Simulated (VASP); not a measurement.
Runs of VASP 6.6.1 on Hf. The structure is that of space group Im-3m (No. 229), or close to it. The cells are those of the table. 

```csv
task,cell,smearing,gap on the mesh (eV),pressure (GPa)
electric field gradients,"a = 3.092 Å, angles 109.5°, 1 atom",fermi-dirac 0.08 eV,none,-2.2
single point,"a = 3.072 Å, angles 109.5°, 1 atom",fermi-dirac 0.08 eV,none,(a)
single point,"a = 3.072 Å, angles 109.5°, 1 atom",methfessel-paxton 0.15 eV,none,-0.6
single point,"a = 3.072 Å, angles 109.5°, 1 atom",fermi-dirac 0.15 eV,none,0.2
single point,"a = 3.092 Å, angles 109.5°, 1 atom",fermi-dirac 0.08 eV,none,-2.2
```

Alike in all rows: level PBE; potentials or basis VASP PAW PBE potentials, release 64 (Hf_pv); no spin polarisation; k mesh 16 × 16 × 16; cutoff (eV) 520.

**Question.** Estimate the missing entries.

**Answer.** (a) -0.3.

Caveats: spin-orbit coupling is left out, which moves the levels of the heavy elements.

A k mesh can miss the band edges, and the runs leave out spin-orbit coupling on Hf.

A gap of «none» marks levels without a gap at the run's occupations.

Run times: 5 timed runs behind this took 14 to 35 s of wall time each (median 33 s), on one MPI rank of Intel Xeon 6975P-C. Launch command: `mpirun -np 1 vasp_std > vasp.out`. The hosts were shared with other jobs.
